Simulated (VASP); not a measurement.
# Cr (Im-3m) in VASP: a series of runs, part 2 of 2

VASP 6.6.1.

### Step 3. Single point, PBEsol (volume scaled by 0.88)

The input, INCAR:

```
SYSTEM = Cr
  ALGO = Normal
  EDIFF = 1E-6
  ENCUT = 520
  GGA = PS
  ISIF = 2
  ISMEAR = 0
  LASPH = .TRUE.
  LCHARG = .FALSE.
  LREAL = .FALSE.
  LWAVE = .FALSE.
  NBANDS = 12
  NELM = 60
  PREC = Accurate
  SIGMA = 0.1
```

The input, KPOINTS:

```
k-points
0
G
  20 20 20
  0 0 0
```

The input, POSCAR:

```
Cr
1.0
   -1.3483870362      1.3483870362      1.3483870362
    1.3483870362     -1.3483870362      1.3483870362
    1.3483870362      1.3483870362     -1.3483870362
Cr
1
Direct
    0.0000000000      0.0000000000      0.0000000000
```

Potentials or basis: VASP PAW PBE potentials, release 64 (Cr_pv).

Run with:

```
> cat potpaw_PBE.64/Cr_pv/POTCAR > POTCAR
> mpirun -np 1 vasp_std > vasp.out
```

OUTCAR:

```text
SYSTEM = Cr
   EDIFF = 1E-6
   ENCUT = 520
   GGA = PS
   ISIF = 2
   ISMEAR = 0
   LASPH = .TRUE.
   LREAL = .FALSE.
   NELM = 60
   PREC = Accurate

 ion  position               nearest neighbor table
   1  0.000  0.000  0.000-

  LATTYP: Found a body centered cubic cell.
 ALAT       =     2.6967740724

  Lattice vectors:

 A1 = (  -1.3483870362,   1.3483870362,   1.3483870362)
 A2 = (   1.3483870362,  -1.3483870362,   1.3483870362)
 A3 = (   1.3483870362,   1.3483870362,  -1.3483870362)

Analysis of symmetry for initial positions (statically):
=====================================================================
 Subroutine PRICEL returns:
 Original cell was already a primitive cell.

 Routine SETGRP: Setting up the symmetry group for a
 body centered cubic supercell.

 Subroutine GETGRP returns: Found 48 space group operations
 (whereof 48 operations were pure point group operations)
 out of a pool of 48 trial point group operations.

The static configuration has the point symmetry O_h .

Analysis of symmetry for dynamics (positions and initial velocities):
=====================================================================
 Subroutine PRICEL returns:
 Original cell was already a primitive cell.

 Routine SETGRP: Setting up the symmetry group for a
 body centered cubic supercell.

 Subroutine GETGRP returns: Found 48 space group operations
 (whereof 48 operations were pure point group operations)
 out of a pool of 48 trial point group operations.

The dynamic configuration has the point symmetry O_h .

 Subroutine INISYM returns: Found 48 space group operations
 (whereof 48 operations are pure point group operations),
 and found     1 'primitive' translations

----------------------------------------------------------------------------------------

[... 110 lines left out ...]
     AMIX_MAG =   1.60;   BMIX_MAG =  1.00
  volume/ion in A,a.u.               =       9.81        66.18
  Fermi-wavevector in a.u.,A,eV,Ry     =   1.751059  3.309021 41.718268  3.066206
  Thomas-Fermi vector in A             =   2.821657
   LORBIT       =      0    0 simple, 1 ext, 2 COOP (PROOUT), +10 PAW based schemes
   GGA     = PS    functional components
   LHFCALC =     F    Hartree Fock is set to
   AEXX    =    0.0000 exact exchange contribution
   IVDW    =     0    specifies the selected vdW correction
   LEPSILON=     F    determine dielectric tensor
   LRPA    =     F    only Hartree local field effects (RPA)
 non-spin polarized calculation
 Gauss-broadening in eV      SIGMA  =   0.10
  energy-cutoff  :      520.00
  volume of cell :        9.81
 maximum number of plane-waves:       276
 NGX is ok and might be reduce to    18
   NGX =  9   NGY =  9   NGZ =  9

 number of electron      11.9999993 magnetization

 Free energy of the ion-electron system (eV)
  ---------------------------------------------------
  ext. energy  EPLUGINS =         0.00000000
  ---------------------------------------------------
  free energy    TOTEN  =       -10.07300787 eV

  energy without entropy =      -10.06975777  energy(sigma->0) =      -10.07138282

 E-fermi :  13.3697     XC(G=0): -14.8233

 val. band max:       13.3501564527   @ k =   0.4000   0.1000   0.0000
 cond. band min:      13.3805775897   @ k =   0.1500   0.0500   0.0000
 fundamental gap:      0.0304211370
 Fermi energy:        13.3697046042

 k-point     1 :       0.0000    0.0000    0.0000
  band No.  band energies     occupation
      1     -28.9821      2.00000
      2     -28.9821      2.00000
      3     -28.9821      2.00000
      4       4.9195      2.00000
      5      12.1833      2.00000
      6      12.1833      2.00000
      7      12.1833      2.00000
      8      14.6940      0.00000
      9      14.6940      0.00000
     10      20.5456      0.00000
     11      36.8740      0.00000
     12      36.8740      0.00000
[... 331 lines left out ...]
 k-point    24 :       0.2500    0.1000   -0.0000
  band No.  band energies     occupation
      1     -30.0252      2.00000
      2     -29.3101      2.00000
      3     -29.0439      2.00000
      4       8.2587      2.00000
      5      10.8535      2.00000
      6      11.6661      2.00000
      7      14.2402      0.00000
      8      15.0848      0.00000
      9      15.5742      0.00000
     10      20.5455      0.00000
     11      30.6155      0.00000
     12      33.2718      0.00000

 [... further k-points ...]
[... 5 lines left out ...]
  --------------------------------------------------------------------------------------
  -------------------------------------------------------------------------------------
  Total        2.8460016      2.8460016      2.8460016      0.0000000      0.0000000      0.0000000
  in kB      464.9883069    464.9883069    464.9883069      0.0000000      0.0000000      0.0000000
  external PRESSURE =     464.9883069 kB  Pullay stress =       0.0000000 kB

 VOLUME and BASIS-vectors are now :
 -----------------------------------------------------------------------------
  energy-cutoff  :      520.00
  volume of cell :        9.81
      direct lattice vectors                 reciprocal lattice vectors
    -1.348387036  1.348387036  1.348387036     0.000000000  0.370813414  0.370813414
     1.348387036 -1.348387036  1.348387036     0.370813414  0.000000000  0.370813414
     1.348387036  1.348387036 -1.348387036     0.370813414  0.370813414  0.000000000

 POSITION                                       TOTAL-FORCE (eV/Angst)
 -----------------------------------------------------------------------------------
      0.00000      0.00000      0.00000         0.000000      0.000000     -0.000000
 -----------------------------------------------------------------------------------
    total drift:                                0.000000      0.000000      0.000000

  FREE ENERGIE OF THE ION-ELECTRON SYSTEM (eV)
  ---------------------------------------------------
  free  energy   TOTEN  =       -10.0730078687 eV

  energy  without entropy=      -10.0697577691  energy(sigma->0) =      -10.07138282
```

It took 9 s on 1 thread of Intel Xeon 6975P-C (Granite Rapids), shared host; peak memory 0.14 GiB.

What came out:

| Property | Result |
| --- | --- |
| Free energy | -10.0730 eV |
| Pressure | 46.5 GPa |
| Band gap on the k mesh | zero (band 6 reaches 16.43 eV, above the bottom of band 7 at 12.18 eV) |

Caveat: the PAW data sets were made with another functional, which shifts forces and pressure a little; the run has no spin polarisation. Spin polarisation is off, so any magnetic state and its effect on volume and gap are missing.

### Step 4. Single point, PBEsol (volume scaled by 0.91)

The input, INCAR:

```
SYSTEM = Cr
  PREC = Accurate
  ENCUT = 520
  EDIFF = 1E-6
  ISMEAR = 0
  SIGMA = 0.1
  LREAL = .FALSE.
  LASPH = .TRUE.
  NELM = 100
  ALGO = Fast
  ISIF = 2
  LWAVE = .FALSE.
  LCHARG = .FALSE.
  GGA = PS
  NBANDS = 12
```

The input, KPOINTS:

```
regular mesh
0
G
  20 20 20
  0 0 0
```

The input, POSCAR:

```
Cr
1.0
   -1.3635387206      1.3635387206      1.3635387206
    1.3635387206     -1.3635387206      1.3635387206
    1.3635387206      1.3635387206     -1.3635387206
Cr
1
Direct
    0.0000000000      0.0000000000      0.0000000000
```

Run with:

```
> cat potpaw_PBE.64/Cr_pv/POTCAR > POTCAR
> mpirun -np 1 vasp_std > vasp.out
```

Wall time 11 s (1 thread of Intel Xeon 6975P-C (Granite Rapids), shared host); peak memory 0.14 GiB.

It converged, with:

| Property | Result |
| --- | --- |
| Free energy | -10.1548 eV |
| Pressure | 32.1 GPa |
| Band gap on the k mesh | zero (band 6 reaches 15.75 eV, above the bottom of band 7 at 11.69 eV) |

Levels at points of the mesh, in eV from the Fermi level:
```csv
k point,band 4,band 5,band 6,band 7,band 8,band 9
"(0.00, 0.00, 0.00)",-8.34,-1.12,-1.12,-1.12,1.28,1.28
"(0.50, 0.00, 0.00)",-5.18,-2.99,1.33,1.49,1.72,3.41
"(0.50, 0.50, 0.50)",-5.26,-5.26,2.93,2.93,2.93,7.15
```

Caveat: the PAW data sets were made with another functional, which shifts forces and pressure a little; the run has no spin polarisation. Spin polarisation is off, so any magnetic state and its effect on volume and gap are missing.

### Step 5. Single point, PBEsol (volume scaled by 1.10)

Edit INCAR of step 4 so:

```diff
@@ -8,4 +8,4 @@
   LASPH = .TRUE.
-  NELM = 100
-  ALGO = Fast
+  NELM = 60
+  ALGO = Normal
   ISIF = 2
```

The input, KPOINTS:

```
Automatic mesh
0
G
  20 20 20
  0 0 0
```

The input, POSCAR:

```
Cr
1.0
   -1.4525059032      1.4525059032      1.4525059032
    1.4525059032     -1.4525059032      1.4525059032
    1.4525059032      1.4525059032     -1.4525059032
Cr
1
Direct
    0.0000000000      0.0000000000      0.0000000000
```

Potentials or basis: VASP PAW PBE potentials, release 64 (Cr_pv).

Run with:

```
> cat potpaw_PBE.64/Cr_pv/POTCAR > POTCAR
> mpirun -np 1 vasp_std > vasp.out
```

OUTCAR:

```text
SYSTEM = Cr
   PREC = Accurate
   ENCUT = 520
   EDIFF = 1E-6
   ISMEAR = 0
   LREAL = .FALSE.
   LASPH = .TRUE.
   NELM = 60
   ISIF = 2
   GGA = PS

 ion  position               nearest neighbor table
   1  0.000  0.000  0.000-

  LATTYP: Found a body centered cubic cell.
 ALAT       =     2.9050118064

  Lattice vectors:

 A1 = (  -1.4525059032,   1.4525059032,   1.4525059032)
 A2 = (   1.4525059032,  -1.4525059032,   1.4525059032)
 A3 = (   1.4525059032,   1.4525059032,  -1.4525059032)

Analysis of symmetry for initial positions (statically):
=====================================================================
 Subroutine PRICEL returns:
 Original cell was already a primitive cell.

 Routine SETGRP: Setting up the symmetry group for a
 body centered cubic supercell.

 Subroutine GETGRP returns: Found 48 space group operations
 (whereof 48 operations were pure point group operations)
 out of a pool of 48 trial point group operations.

The static configuration has the point symmetry O_h .

Analysis of symmetry for dynamics (positions and initial velocities):
=====================================================================
 Subroutine PRICEL returns:
 Original cell was already a primitive cell.

 Routine SETGRP: Setting up the symmetry group for a
 body centered cubic supercell.

 Subroutine GETGRP returns: Found 48 space group operations
 (whereof 48 operations were pure point group operations)
 out of a pool of 48 trial point group operations.

The dynamic configuration has the point symmetry O_h .

 Subroutine INISYM returns: Found 48 space group operations
 (whereof 48 operations are pure point group operations),
 and found     1 'primitive' translations

----------------------------------------------------------------------------------------

                                     Primitive cell

  volume of cell :      12.2578
[... 107 lines left out ...]
     AMIX_MAG =   1.60;   BMIX_MAG =  1.00
  volume/ion in A,a.u.               =      12.26        82.72
  Fermi-wavevector in a.u.,A,eV,Ry     =   1.625539  3.071823 35.951714  2.642376
  Thomas-Fermi vector in A             =   2.718645
   LORBIT       =      0    0 simple, 1 ext, 2 COOP (PROOUT), +10 PAW based schemes
   GGA     = PS    functional components
   LHFCALC =     F    Hartree Fock is set to
   AEXX    =    0.0000 exact exchange contribution
   IVDW    =     0    specifies the selected vdW correction
   LEPSILON=     F    determine dielectric tensor
   LRPA    =     F    only Hartree local field effects (RPA)
 non-spin polarized calculation
 Gauss-broadening in eV      SIGMA  =   0.10
  energy-cutoff  :      520.00
  volume of cell :       12.26
 maximum number of plane-waves:       370
   NGX =  9   NGY =  9   NGZ =  9

 number of electron      11.9999997 magnetization

 Free energy of the ion-electron system (eV)
  ---------------------------------------------------
  ext. energy  EPLUGINS =         0.00000000
  ---------------------------------------------------
  free energy    TOTEN  =       -10.15950654 eV

  energy without entropy =      -10.15574461  energy(sigma->0) =      -10.15762557

 E-fermi :  10.0086     XC(G=0): -13.4885

 val. band max:       10.0056807283   @ k =  -0.1500   0.2000   0.0500
 cond. band min:      10.0089515252   @ k =   0.1000   0.0500   0.0500
 fundamental gap:      0.0032707969
 Fermi energy:        10.0086486458

 k-point     1 :       0.0000    0.0000    0.0000
  band No.  band energies     occupation
      1     -32.6611      2.00000
      2     -32.6611      2.00000
      3     -32.6611      2.00000
      4       2.3376      2.00000
      5       9.1623      2.00000
      6       9.1623      2.00000
      7       9.1623      2.00000
      8      11.0329      0.00000
      9      11.0329      0.00000
     10      17.0511      0.00000
     11      31.8284      0.00000
     12      31.8284      0.00000
[... 331 lines left out ...]
 k-point    24 :       0.2500    0.1000    0.0000
  band No.  band energies     occupation
      1     -33.1781      2.00000
      2     -32.8294      2.00000
      3     -32.6897      2.00000
      4       5.4556      2.00000
      5       8.1952      2.00000
      6       8.6391      2.00000
      7      10.6960      0.00000
      8      11.2871      0.00000
      9      11.6195      0.00000
     10      17.0504      0.00000
     11      24.3453      0.00000
     12      27.5549      0.00000

 [... further k-points ...]
[... 5 lines left out ...]
  --------------------------------------------------------------------------------------
  -------------------------------------------------------------------------------------
  Total       -1.7109923     -1.7109923     -1.7109923      0.0000000      0.0000000      0.0000000
  in kB     -223.6376605   -223.6376605   -223.6376605      0.0000000      0.0000000      0.0000000
  external PRESSURE =    -223.6376605 kB  Pullay stress =       0.0000000 kB

 VOLUME and BASIS-vectors are now :
 -----------------------------------------------------------------------------
  energy-cutoff  :      520.00
  volume of cell :       12.26
      direct lattice vectors                 reciprocal lattice vectors
    -1.452505903  1.452505903  1.452505903     0.000000000  0.344232680  0.344232680
     1.452505903 -1.452505903  1.452505903     0.344232680  0.000000000  0.344232680
     1.452505903  1.452505903 -1.452505903     0.344232680  0.344232680  0.000000000

 POSITION                                       TOTAL-FORCE (eV/Angst)
 -----------------------------------------------------------------------------------
      0.00000      0.00000      0.00000         0.000000     -0.000000      0.000000
 -----------------------------------------------------------------------------------
    total drift:                                0.000000     -0.000000      0.000000

  FREE ENERGIE OF THE ION-ELECTRON SYSTEM (eV)
  ---------------------------------------------------
  free  energy   TOTEN  =       -10.1595065352 eV

  energy  without entropy=      -10.1557446072  energy(sigma->0) =      -10.15762557
```

stdout:

```text
POSCAR found type information on POSCAR Cr
 POSCAR found :  1 types and       1 ions
 scaLAPACK will be used
 -----------------------------------------------------------------------------
|                                                                             |
|                                                                             |
|     You enforced a specific xc type in the INCAR file but a different       |
|     I HOPE YOU KNOW WHAT YOU ARE DOING!                                     |
|                                                                             |
 -----------------------------------------------------------------------------

 LDA part: xc-table for (Slater+PW92), standard interpolation
 POSCAR, INCAR and KPOINTS ok, starting setup
 FFT: planning ... GRIDC
 FFT: planning ... GRID_SOFT
 FFT: planning ... GRID
 WAVECAR not read
 entering main loop
```

It took 13 s on 1 thread of Intel Xeon 6975P-C (Granite Rapids), shared host; peak memory 0.15 GiB.

Results:

| Item | Value |
| --- | --- |
| Free energy | -10.1595 eV |
| Pressure | -22.4 GPa |
| Band gap on the k mesh | zero (band 6 reaches 12.27 eV, above the bottom of band 7 at 9.16 eV) |

Levels at points of the mesh, in eV from the Fermi level:
```
           k point  band 2  band 3  band 4  band 5  band 6  band 7  band 8  band 9  band 10  band 11
(0.00, 0.00, 0.00)  -42.67  -42.67   -7.67   -0.85   -0.85   -0.85    1.02    1.02     7.04    21.82
(0.50, 0.00, 0.00)  -42.91  -42.67   -4.17   -2.27    0.96    1.02    1.33    2.62     7.04     9.21
(0.50, 0.50, 0.50)  -43.20  -43.20   -4.00   -4.00    2.26    2.26    2.26    7.04    10.04    10.04
```

Caveat: the PAW data sets were made with another functional, which shifts forces and pressure a little; the run has no spin polarisation.

### Step 6. Overview

```tsv
cell	gap on the mesh (eV)	pressure (GPa)
a = 2.335 Å, angles 109.5°, 1 atom	none	46.5
a = 2.362 Å, angles 109.5°, 1 atom	none	32.1
a = 2.516 Å, angles 109.5°, 1 atom	none	-22.4
```

Alike in all rows: task single point; level PBEsol; potentials or basis VASP PAW PBE potentials, release 64 (Cr_pv); no spin polarisation; k mesh 20 × 20 × 20; cutoff (eV) 520; smearing gaussian 0.1 eV.

Caveats: the PAW data sets were made with another functional, which shifts forces and pressure a little; the run has no spin polarisation.

Absolute energies hang on the potentials; compare differences alone.
